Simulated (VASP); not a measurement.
# FeSi2 (P4/mmm) in VASP: further runs, part 2 of 2

VASP 6.6.1. Earlier steps stand in the parts before.

### 5 Relaxation of shape and atoms at fixed volume, PBEsol (12.56 Å³/atom)

This run uses another cell than the first one, of 12.56 Å³/atom.

INCAR reads:

```
PREC = Accurate
ENCUT = 600
EDIFF = 1E-7
ISMEAR = 0
SIGMA = 0.1
LREAL = False
LASPH = True
NELM = 60
ALGO = Normal
ISIF = 4
LWAVE = False
LCHARG = False
GGA = PS
IBRION = 2
NSW = 50
EDIFFG = -0.01
```

KPOINTS reads:

```
regular mesh
0
Gamma
  16 16 8
```

POSCAR reads:

```
FeSi2
1.0
    2.7027811368      0.0000000000      0.0000000000
    0.0000000000      2.7027811368      0.0000000000
    0.0000000000      0.0000000000      5.1569236417
Fe Si
1 2
Direct
    0.0000000000      0.0000000000      0.0000000000
    0.5000000000      0.5000000000      0.2719321960
    0.5000000000      0.5000000000      0.7280678040
```

On the command line:

```sh
$ cat potpaw_PBE.64/Fe/POTCAR potpaw_PBE.64/Si/POTCAR > POTCAR
$ mpirun -np 1 vasp_std > vasp.out
```

Run time: 3.3 min. Hardware: 1 thread of Intel Xeon Platinum 8259CL at 2.50GHz (Skylake/Cascade Lake), shared host; peak memory 0.27 GiB.

The run converged. Its results:

```
Free energy                  : -21.9377 eV
Energy gained by relaxing    : 0.2 meV/atom
Ionic steps                  : 4
Pressure after relaxing      : -5.1 GPa
Largest force after relaxing : 0.005 eV/Å
Band gap on the k mesh       : zero (bands 8 and 9 overlap by 0.32 eV)
```

Forces in eV/Å, atoms in the order of the input:
```
Fe   0.000  0.000  0.000
Si   0.000  0.000 -0.005
Si   0.000  0.000  0.005
```

Stress tensor (GPa, compression positive):
```
-5.11  0.00  0.00
 0.00 -5.11  0.00
 0.00  0.00 -5.01
```

The path:
| step | energy change (eV) | largest force (eV/Å) | pressure (GPa) | volume (Å³) |
| --- | --- | --- | --- | --- |
| 1 | 0.0000 | 0.1083 | -5.32 | 37.67 |
| 2 | -0.0007 | 0.0272 | -5.06 | 37.67 |
| 3 | -0.0007 | 0.0123 | -5.08 | 37.67 |
| 4 | -0.0007 | 0.0055 | -5.08 | 37.67 |

Final structure:
```xyz
3
Lattice="2.7065 0.0000 0.0000 0.0000 2.7065 0.0000 0.0000 0.0000 5.1429" Properties=species:S:1:pos:R:3 pbc="T T T"
Fe    0.0000    0.0000    0.0000
Si    1.3532    1.3532    1.3943
Si    1.3532    1.3532    3.7486
```

Levels at points of the mesh, in eV from the Fermi level:
| k point | band 6 | band 7 | band 8 | band 9 | band 10 | band 11 |
| --- | --- | --- | --- | --- | --- | --- |
| (0.00, 0.00, 0.00) | -1.48 | -1.48 | -0.64 | 4.42 | 4.42 | 6.50 |
| (0.50, 0.00, 0.00) | -3.09 | -2.04 | -1.07 | 0.11 | 1.39 | 2.27 |
| (0.50, 0.50, 0.00) | -3.27 | -2.18 | 0.14 | 0.29 | 2.55 | 2.99 |
| (0.00, 0.00, 0.50) | -1.53 | -1.53 | -0.64 | 2.46 | 5.55 | 5.55 |
| (0.50, 0.00, 0.50) | -2.36 | -2.04 | -1.08 | 0.55 | 2.35 | 4.75 |
| (0.50, 0.50, 0.50) | -3.26 | -1.73 | 0.14 | 0.41 | 0.41 | 1.22 |

Caveat: the PAW data sets were made with another functional, which shifts forces and pressure a little; the run has no spin polarisation. Spin polarisation is off, so any magnetic state and its effect on volume and gap are missing.

### 6 Relaxation of shape and atoms at fixed volume, PBEsol (12.92 Å³/atom)

This run uses another cell than the first one, of 12.92 Å³/atom.

INCAR reads:

```
SYSTEM = FeSi2
  ALGO = Normal
  EDIFF = 1E-6
  EDIFFG = -0.01
  ENCUT = 600
  GGA = PS
  IBRION = 2
  ISIF = 4
  ISMEAR = 0
  LASPH = .TRUE.
  LCHARG = .FALSE.
  LREAL = .FALSE.
  LWAVE = .FALSE.
  NELM = 60
  NSW = 50
  PREC = Accurate
  SIGMA = 0.1
```

KPOINTS reads:

```
k-points
0
G
  16 16 8
  0 0 0
```

POSCAR reads:

```
FeSi2
1.0
    2.7325599352      0.0000000000      0.0000000000
    0.0000000000      2.7325599352      0.0000000000
    0.0000000000      0.0000000000      5.1920839644
Fe Si
1 2
Direct
    0.0000000000      0.0000000000      0.0000000000
    0.5000000000      0.5000000000      0.2709852087
    0.5000000000      0.5000000000      0.7290147913
```

Potentials or basis: VASP PAW PBE potentials, release 64 (Fe, Si).

On the command line:

```sh
$ cat potpaw_PBE.64/Fe/POTCAR potpaw_PBE.64/Si/POTCAR > POTCAR
$ mpirun -np 1 vasp_std > vasp.out
```

Wall time 2.6 min (1 thread of Intel Xeon Platinum 8259CL at 2.50GHz (Skylake/Cascade Lake), shared host); peak memory 0.28 GiB.

Results (log left out):

| Quantity | Value |
| --- | --- |
| Free energy | -21.8868 eV |
| Energy gained by relaxing | 0.2 meV/atom |
| Ionic steps | 4 |
| Pressure after relaxing | -9.7 GPa |
| Largest force after relaxing | 0.004 eV/Å |
| Band gap on the k mesh | zero (bands 8 and 9 overlap by 0.27 eV) |

Forces on the atoms (eV/Å):
```
Fe   0.000  0.000  0.000
Si   0.000  0.000 -0.004
Si   0.000  0.000  0.004
```

Stress tensor (GPa, compression positive):
```
-9.70  0.00  0.00
 0.00 -9.70  0.00
 0.00  0.00 -9.61
```

The path:
| step | energy change (eV) | largest force (eV/Å) | pressure (GPa) | volume (Å³) |
| --- | --- | --- | --- | --- |
| 1 | 0.0000 | 0.1091 | -9.91 | 38.77 |
| 2 | -0.0007 | 0.0171 | -9.69 | 38.77 |
| 3 | -0.0007 | 0.0110 | -9.90 | 38.77 |
| 4 | -0.0007 | 0.0042 | -9.67 | 38.77 |

Final structure:
```xyz
3
Lattice="2.7361 0.0000 0.0000 0.0000 2.7361 0.0000 0.0000 0.0000 5.1786" Properties=species:S:1:pos:R:3 pbc="T T T"
Fe    0.0000    2.7361    0.0000
Si    1.3681    1.3681    1.3987
Si    1.3681    1.3681    3.7799
```

Levels at points of the mesh, in eV from the Fermi level:
```
           k point  band 4  band 5  band 6  band 7  band 8  band 9  band 10  band 11  band 12
(0.00, 0.00, 0.00)   -3.37   -1.50   -1.44   -1.44   -0.65    4.24     4.24     6.44     7.07
(0.50, 0.00, 0.00)   -4.34   -3.61   -2.96   -2.01   -1.04    0.11     1.29     2.26     7.88
(0.50, 0.50, 0.00)   -4.32   -4.32   -3.26   -2.07    0.04    0.10     2.50     3.01     3.01
(0.00, 0.00, 0.50)   -3.35   -2.18   -1.49   -1.49   -0.65    2.39     5.33     5.33     6.38
(0.50, 0.00, 0.50)   -5.94   -2.97   -2.26   -2.00   -1.06    0.50     2.28     4.60     5.01
(0.50, 0.50, 0.50)   -4.66   -3.24   -3.24   -1.65    0.10    0.46     0.46     1.32     2.44
```

Caveat: the PAW data sets were made with another functional, which shifts forces and pressure a little; the run has no spin polarisation.

### 7 Summary

```csv
task,cell,cutoff (eV),gap on the mesh (eV),pressure (GPa),largest force (eV/Å)
single point,"a = 2.730, b = 2.730, c = 5.045 Å, 3 atoms, atomic positions A",520,none,-3.9,0.16
single point,"a = 2.730, b = 2.730, c = 5.065 Å, 3 atoms, atomic positions B",520,none,-4.6,0.01
relaxation of shape and atoms at fixed volume,"relaxed from a = 2.649, b = 2.649, c = 5.055 Å, 3 atoms, atomic positions C",600,none,6.8,-
relaxation of shape and atoms at fixed volume,"relaxed from a = 2.703, b = 2.703, c = 5.157 Å, 3 atoms, atomic positions C",600,none,-5.1,0.01
relaxation of shape and atoms at fixed volume,"relaxed from a = 2.733, b = 2.733, c = 5.192 Å, 3 atoms, atomic positions A",600,none,-9.7,-
```

Alike in all rows: level PBEsol; potentials or basis VASP PAW PBE potentials, release 64 (Fe, Si); no spin polarisation; k mesh 16 × 16 × 8; smearing gaussian 0.1 eV.

Caveats: the PAW data sets were made with another functional, which shifts forces and pressure a little; the run has no spin polarisation; the stress differs along the axes, from -7 to 2 GPa (at least some runs); the stress differs along the axes, from -7 to 0 GPa (at least some runs).

Total energies depend on the potentials used, so only differences within one code and one set of settings carry meaning.
